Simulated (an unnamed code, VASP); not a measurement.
**One calculation of HfC2, two programs**

Contents of INCAR:

```
PREC = Accurate
ENCUT = 600
EDIFF = 1E-7
ISMEAR = 0
SIGMA = 0.1
LREAL = F
LASPH = T
NELM = 120
ALGO = Normal
ISIF = 3
LWAVE = F
LCHARG = F
GGA = PE
IBRION = 2
NSW = 90
EDIFFG = -0.04
GGA_COMPAT = F
NELMIN = 4
```

KPOINTS

```
Automatic mesh
0
Gamma
  6 6 6
```

POSCAR

```
HfC2
1.0
    4.1617100300      0.0000000000      0.0000000000
   -2.0808550100      3.6041466100      0.0000000000
    0.0000000000      0.0000000000      3.0456143600
Hf C
1 2
Direct
    0.0000000000      0.0000000000      0.0000000000
    0.3333333300      0.6666666700      0.5000000000
    0.6666666700      0.3333333300      0.5000000000
```

Input for the unnamed code:

```yaml
crystal:
  lattice:
    - [4.16171003, 0.0, 0.0]
    - [-2.08085501, 3.60414661, 0.0]
    - [0.0, 0.0, 3.04561436]
  atoms:
    - { symbol: Hf, position: [0.0, 0.0, 0.0] }
    - { symbol: C, position: [0.33333333, 0.66666667, 0.5] }
    - { symbol: C, position: [0.66666667, 0.33333333, 0.5] }
basis:
  ecutwfc: 420
kpoints:
  mp_grid: { grid: [6, 6, 6] }
hamiltonian:
  xc: pbe
scf:
  occupations: { method: gaussian, width: 0.1 }
  lower_state_search: "off"
output:
  forces: true
  stress: true
  eigenvalues: true
relax:
  adjacent_minimum: "off"
  f_tol: 0.04
  max_steps: 70
  cell: { stress_tol: 0.4 }
```

Change from the starting cell: species swapped into the NdAg2 type (P6/mmm, No. 191).

Alike in both runs: task relaxation of cell and atoms; functional PBE; k mesh 6 × 6 × 6; occupations gaussian, width 0.1 eV; no spin polarisation.

```csv
,VASP,unnamed code
version,VASP 6.6.1,unnamed code
potentials or method,"VASP PAW PBE potentials, release 64 (Hf_pv, C), cutoff 600 eV","scalar-relativistic, plane waves, PAW"
valence electrons in the cell,18,34
```

```csv
,VASP,unnamed code,unnamed code less VASP
"gap on the k mesh at the Fermi level, each at its own relaxed structure (eV)",none,none,-
relaxed volume (Å³/atom),9.81,9.89,+0.075
relaxed cell length with the largest relative difference (Å),3.272,3.282,+0.0101
```

A gap of «none» marks a metal or a gap that the smearing closes. VASP's potentials hold 18 valence electrons a cell and the unnamed code's 34, so a difference there can come from the potentials and not from the codes.

Spin-orbit coupling is off throughout. Noted on VASP's run: the volume moved by over 15 %.

Run times:

|  | unnamed code | VASP |
| --- | --- | --- |
| wall time | 8.5 s | not given |
| run on | 1 thread | 1 core |
| processor | AMD EPYC 9R45 (Zen 5) | Intel Xeon 8259CL |
| launch command | `dft run input.yaml --threads 1 --pin off --max-ram 2048MiB --backend cpu --events-out ev --progress --plain --runs-dir out` | `mpirun -np 1 vasp_std > vasp.out` |

Each run was timed once on a shared host, so it is rough. The unnamed code's time covers its whole relaxation, of 9 steps. The unnamed code was a development build.
